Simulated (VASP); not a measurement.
C: single point with PBE

Crystal: C.

```
C
1.0
     0.00000    1.80347    1.80347
     1.80347    0.00000    1.80347
     1.80347    1.80347    0.00000
C
2
Direct
  0.00000 0.00000 0.00000
  0.25000 0.25000 0.25000
```

| Item | Value |
| --- | --- |
| Program | VASP 6.6.1 |
| Task | single point |
| Functional | PBE |
| Potentials or basis | VASP PAW PBE potentials, release 64 (C) |
| Cutoff | 600 eV |
| k mesh | 16 × 16 × 16 |
| Occupations | gaussian, width 0.02 eV |
| Spin | no spin polarisation |

| Property | Result |
| --- | --- |
| Pressure | -12.2 GPa |
| Band gap on the k mesh | 4.06 eV (least direct gap 5.50 eV) |

Levels at points of the mesh, in eV from the valence-band top:
```csv
k point,band 1,band 2,band 3,band 4,band 5,band 6,band 7,band 8
"(0.00, 0.00, 0.00)",-21.03,0.00,0.00,0.00,5.50,5.50,5.50,12.57
"(0.50, 0.00, 0.00)",-15.45,-13.01,-2.71,-2.71,8.32,8.32,8.40,15.38
"(0.50, 0.50, 0.00)",-12.53,-12.53,-6.10,-6.10,4.69,4.69,16.30,16.30
```

Wall time 20 s on 1 thread of Intel Xeon 8481C, on a shared host, peak memory 0.13 GiB.

Caveat: the cell stands under tension. Expect the measured gap to be larger: semilocal functionals such as PBE lack the derivative discontinuity.
